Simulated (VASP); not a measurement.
# Ni (Fm-3m) in VASP: notebook, part 2 of 2

VASP 6.6.1. The steps go on from the part before.

## (4) Single point, PBEsol (volume scaled by 0.92)

INCAR

```
  PREC = Accurate
  ENCUT = 520
  EDIFF = 1E-6
  ISMEAR = -1
  SIGMA = 0.1
  LREAL = False
  LASPH = True
  NELM = 80
  ALGO = Normal
  ISIF = 2
  LWAVE = False
  LCHARG = False
  GGA = PS
  NBANDS = 11
```

KPOINTS

```
regular mesh
0
Gamma
  26 26 26
```

POSCAR

```
Ni
1.0
    0.0000000000      1.6822447297      1.6822447297
    1.6822447297      0.0000000000      1.6822447297
    1.6822447297      1.6822447297      0.0000000000
Ni
1
Direct
    0.0000000000      0.0000000000      0.0000000000
```

Potentials or basis: VASP PAW PBE potentials, release 64 (Ni).

On the command line:

```
> cat potpaw_PBE.64/Ni/POTCAR > POTCAR
> mpirun -np 1 vasp_std > vasp.out
```

OUTCAR:

```text
PREC = Accurate
   ENCUT = 520
   EDIFF = 1E-6
   ISMEAR = -1
   LREAL = False
   LASPH = True
   NELM = 80
   ISIF = 2
   GGA = PS

 ion  position               nearest neighbor table
   1  0.000  0.000  0.000-

  LATTYP: Found a face centered cubic cell.
 ALAT       =     3.3644894594

  Lattice vectors:

 A1 = (   0.0000000000,   1.6822447297,   1.6822447297)
 A2 = (   1.6822447297,   0.0000000000,   1.6822447297)
 A3 = (   1.6822447297,   1.6822447297,   0.0000000000)

Analysis of symmetry for initial positions (statically):
[... 33 lines left out ...]
                                     Primitive cell

  volume of cell :       9.5213

  direct lattice vectors                    reciprocal lattice vectors
     0.000000000  1.682244730  1.682244730    -0.297221915  0.297221915  0.297221915
     1.682244730  0.000000000  1.682244730     0.297221915 -0.297221915  0.297221915
     1.682244730  1.682244730  0.000000000     0.297221915  0.297221915 -0.297221915

  length of vectors
     2.379053312  2.379053312  2.379053312     0.514803458  0.514803458  0.514803458

  position of ions in fractional coordinates (direct lattice)
     0.000000000  0.000000000  0.000000000

  ion indices of the primitive-cell ions
   primitive index   ion index
                 1           1

----------------------------------------------------------------------------------------

 KPOINTS: regular mesh

Automatic generation of k-mesh.
 Grid dimensions read from file:
 generate k-points for:   26   26   26

 Generating k-lattice:

  Cartesian coordinates                     Fractional coordinates (reciprocal lattice)
    -0.011431612  0.011431612  0.011431612     0.038461538  0.000000000  0.000000000
     0.011431612 -0.011431612  0.011431612     0.000000000  0.038461538  0.000000000
[... 73 lines left out ...]
   ISMEAR =    -1;   SIGMA  =   0.10  broadening in eV -4-tet -1-fermi 0-gaus
   EFERMI_NEDOS =   21; number of points for ismear=-14 and -15
   IALGO  =     38    algorithm
   IMIX   =      4    mixing-type and parameters
     AMIX     =   0.40;   BMIX     =  1.00
     AMIX_MAG =   1.60;   BMIX_MAG =  1.00
  volume/ion in A,a.u.               =       9.52        64.25
  Fermi-wavevector in a.u.,A,eV,Ry     =   1.664086  3.144666 37.676992  2.769181
  Thomas-Fermi vector in A             =   2.750690
   LORBIT       =      0    0 simple, 1 ext, 2 COOP (PROOUT), +10 PAW based schemes
   GGA     = PS    functional components
   LHFCALC =     F    Hartree Fock is set to
   AEXX    =    0.0000 exact exchange contribution
   IVDW    =     0    specifies the selected vdW correction
   LEPSILON=     F    determine dielectric tensor
   LRPA    =     F    only Hartree local field effects (RPA)
 non-spin polarized calculation
  energy-cutoff  :      520.00
  volume of cell :        9.52
 maximum number of plane-waves:       271
 NGX is ok and might be reduce to    18
   NGX =  9   NGY =  9   NGZ =  9

 number of electron      10.0000004 magnetization

 Free energy of the ion-electron system (eV)
  ---------------------------------------------------
  ext. energy  EPLUGINS =         0.00000000
  ---------------------------------------------------
  free energy    TOTEN  =        -6.07817206 eV

  energy without entropy =       -5.99876394  energy(sigma->0) =       -6.03846800

 E-fermi :  11.0725     XC(G=0): -14.2464

 val. band max:       11.0709375574   @ k =  -0.4231   0.3846   0.1154
 cond. band min:      11.0729475282   @ k =  -0.3846   0.3846   0.0769
 fundamental gap:      0.0020099708
 Fermi energy:        11.0724565357

 k-point     1 :       0.0000    0.0000    0.0000
  band No.  band energies     occupation
      1       1.1774      2.00000
      2       8.7837      2.00000
      3       8.7837      2.00000
      4       8.7837      2.00000
      5      10.1444      1.99981
      6      10.1444      1.99981
      7      35.9787      0.00000
      8      40.9278      0.00000
      9      40.9278      0.00000
     10      40.9279      0.00000
     11      44.4795      0.00000
[... 309 lines left out ...]
 k-point    24 :       0.3846    0.0385    0.0000
  band No.  band energies     occupation
      1       5.3953      2.00000
      2       8.8016      2.00000
      3       8.8767      2.00000
      4       8.9491      2.00000
      5      10.8005      1.87636
      6      10.8406      1.82078
      7      21.3595      0.00000
      8      34.7594      0.00000
      9      37.1660      0.00000
     10      39.1874      0.00000
     11      41.6718      0.00000

 [... further k-points ...]
[... 5 lines left out ...]
  --------------------------------------------------------------------------------------
  -------------------------------------------------------------------------------------
  Total        1.3948654      1.3948654      1.3948654     -0.0000000     -0.0000000     -0.0000000
  in kB      234.7174351    234.7174351    234.7174351     -0.0000000     -0.0000000     -0.0000000
  external PRESSURE =     234.7174351 kB  Pullay stress =       0.0000000 kB

 VOLUME and BASIS-vectors are now :
 -----------------------------------------------------------------------------
  energy-cutoff  :      520.00
  volume of cell :        9.52
      direct lattice vectors                 reciprocal lattice vectors
     0.000000000  1.682244730  1.682244730    -0.297221915  0.297221915  0.297221915
     1.682244730  0.000000000  1.682244730     0.297221915 -0.297221915  0.297221915
     1.682244730  1.682244730  0.000000000     0.297221915  0.297221915 -0.297221915

 POSITION                                       TOTAL-FORCE (eV/Angst)
 -----------------------------------------------------------------------------------
      0.00000      0.00000      0.00000         0.000000      0.000000      0.000000
 -----------------------------------------------------------------------------------
    total drift:                                0.000000     -0.000000      0.000000

  FREE ENERGIE OF THE ION-ELECTRON SYSTEM (eV)
  ---------------------------------------------------
  free  energy   TOTEN  =        -6.0781720574 eV

  energy  without entropy=       -5.9987639375  energy(sigma->0) =       -6.03846800
```

stdout:

```text
POSCAR found type information on POSCAR Ni
 POSCAR found :  1 types and       1 ions
 scaLAPACK will be used
 -----------------------------------------------------------------------------
|                                                                             |
|                                                                             |
|     You enforced a specific xc type in the INCAR file but a different       |
|     I HOPE YOU KNOW WHAT YOU ARE DOING!                                     |
|                                                                             |
 -----------------------------------------------------------------------------

 LDA part: xc-table for (Slater+PW92), standard interpolation
 POSCAR, INCAR and KPOINTS ok, starting setup
 FFT: planning ... GRIDC
 FFT: planning ... GRID_SOFT
 FFT: planning ... GRID
 WAVECAR not read
 entering main loop
```

Wall time 25 s (1 thread of AMD EPYC 9R45 (Zen 5), shared host); peak memory 0.13 GiB.

What came out:

```
Free energy            : -6.0782 eV
Pressure               : 23.5 GPa
Band gap on the k mesh : zero (band 5 reaches 11.27 eV, above the bottom of band 6 at 10.09 eV)
```

Caveat: the PAW data sets were made with another functional, which shifts forces and pressure a little; the run has no spin polarisation.

## (5) Single point, PBEsol (volume scaled by 0.96)

INCAR

```
SYSTEM = Ni
PREC = Accurate
ENCUT = 520
EDIFF = 1E-7
ISMEAR = -1
SIGMA = 0.1
LREAL = .FALSE.
LASPH = .TRUE.
NELM = 100
ALGO = Normal
ISIF = 2
LWAVE = .FALSE.
LCHARG = .FALSE.
GGA = PS
NBANDS = 11
```

KPOINTS

```
regular mesh
0
G
  26 26 26
  0 0 0
```

POSCAR

```
Ni
1.0
    0.0000000000      1.7062800446      1.7062800446
    1.7062800446      0.0000000000      1.7062800446
    1.7062800446      1.7062800446      0.0000000000
Ni
1
Direct
    0.0000000000      0.0000000000      0.0000000000
```

On the command line:

```
> cat potpaw_PBE.64/Ni/POTCAR > POTCAR
> mpirun -np 1 vasp_std > vasp.out
```

It took 26 s on 1 thread of AMD EPYC 9R45 (Zen 5), shared host; peak memory 0.13 GiB.

The run converged. Its results:

```
Free energy            : -6.1212 eV
Pressure               : 10.4 GPa
Band gap on the k mesh : zero (band 5 reaches 10.56 eV, above the bottom of band 6 at 9.46 eV)
```

Levels at points of the mesh, in eV from the Fermi level:
```csv
k point,band 2,band 3,band 4,band 5,band 6,band 7,band 8,band 9
"(0.00, 0.00, 0.00)",-2.15,-2.15,-2.15,-0.87,-0.87,24.56,29.17,29.17
"(0.50, 0.00, 0.00)",-2.20,-2.20,-0.38,-0.03,-0.03,6.69,23.01,26.43
"(0.50, 0.50, 0.00)",-4.26,-0.04,0.18,0.18,2.60,10.32,15.79,15.79
```

Caveat: the PAW data sets were made with another functional, which shifts forces and pressure a little; the run has no spin polarisation. Spin polarisation is off, so any magnetic state and its effect on volume and gap are missing.

## (6) Overview

| spin | cell | k mesh | smearing | gap on the mesh (eV) | pressure (GPa) |
| --- | --- | --- | --- | --- | --- |
| off | a = 2.344 Å, angles 60.0°, 1 atom | 26 × 26 × 26 | fermi-dirac 0.1 eV | none | 40.0 |
| collinear, ferromagnetic start | a = 2.449 Å, angles 60.0°, 1 atom | 15 × 15 × 15 | fermi-dirac 0.05 eV | none | 0.0 |
| off | a = 2.379 Å, angles 60.0°, 1 atom | 26 × 26 × 26 | fermi-dirac 0.1 eV | none | 23.5 |
| off | a = 2.413 Å, angles 60.0°, 1 atom | 26 × 26 × 26 | fermi-dirac 0.1 eV | none | 10.4 |

Alike in all rows: task single point; level PBEsol; potentials or basis VASP PAW PBE potentials, release 64 (Ni); cutoff (eV) 520.

Caveats: the PAW data sets were made with another functional, which shifts forces and pressure a little.

Total energies depend on the potentials used, so only differences within one code and one set of settings carry meaning.
